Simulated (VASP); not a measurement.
## W8O: single point with PBE+D3(BJ)

The system is W8O, a slab with vacuum.

```
W O
1.0
     5.47240    0.00000    0.00000
    -0.91207    2.57971    0.00000
     0.00000    0.00000   25.70229
W O
8 1
Direct
  0.25000 0.50000 0.33071
  0.75000 0.50000 0.33071
  0.50000 0.00000 0.41763
  0.00000 0.00000 0.41763
  0.75000 0.50000 0.50601
  0.25000 0.50000 0.50389
  0.01293 0.00586 0.59171
  0.48707 0.99414 0.59171
  0.75000 0.50000 0.63737
```

```
Program                : VASP 6.6.1
Task                   : single point
Functional             : PBE
Dispersion             : D3(BJ)
Potentials or basis    : VASP PAW PBE potentials, release 64 (W_sv, O)
Cutoff                 : 520 eV
k mesh                 : 6 × 11 × 1
Occupations            : gaussian, width 0.1 eV
Spin                   : no spin polarisation
Dipole correction      : yes
Further INCAR settings : ALGO = Normal; EDIFF = 1e-06; NBANDS = 69; NELMDL = -8
```

* Largest force: 0.613 eV/Å
* Band gap on the k mesh: zero (bands 59 and 60 overlap by 1.62 eV)
* Dispersion energy per atom: -0.462 eV

Forces on the atoms (eV/Å):
```
W    0.000  0.000  0.613
W    0.000  0.000  0.451
W    0.164 -0.085 -0.570
W   -0.164  0.085 -0.570
W    0.000  0.000 -0.009
W    0.000  0.000  0.022
W    0.061  0.081 -0.045
W   -0.061 -0.081 -0.045
O    0.000  0.000  0.152
```

Levels at points of the mesh, in eV from the Fermi level:
| k point | band 55 | band 56 | band 57 | band 58 | band 59 | band 60 | band 61 | band 62 | band 63 | band 64 |
| --- | --- | --- | --- | --- | --- | --- | --- | --- | --- | --- |
| (0.00, 0.00, 0.00) | -1.35 | -1.27 | -1.22 | -0.60 | -0.08 | 0.61 | 0.77 | 1.06 | 1.54 | 1.71 |
| (0.50, 0.00, 0.00) | -1.84 | -1.83 | -1.46 | -1.46 | -1.12 | 0.66 | 0.68 | 0.95 | 1.08 | 1.30 |

It took 60 min on 1 thread of Oxide Virtual Turin-like Processor, on a shared host, peak memory 0.76 GiB.

Caveat: spin-orbit coupling is left out, which moves the levels of the heavy elements.
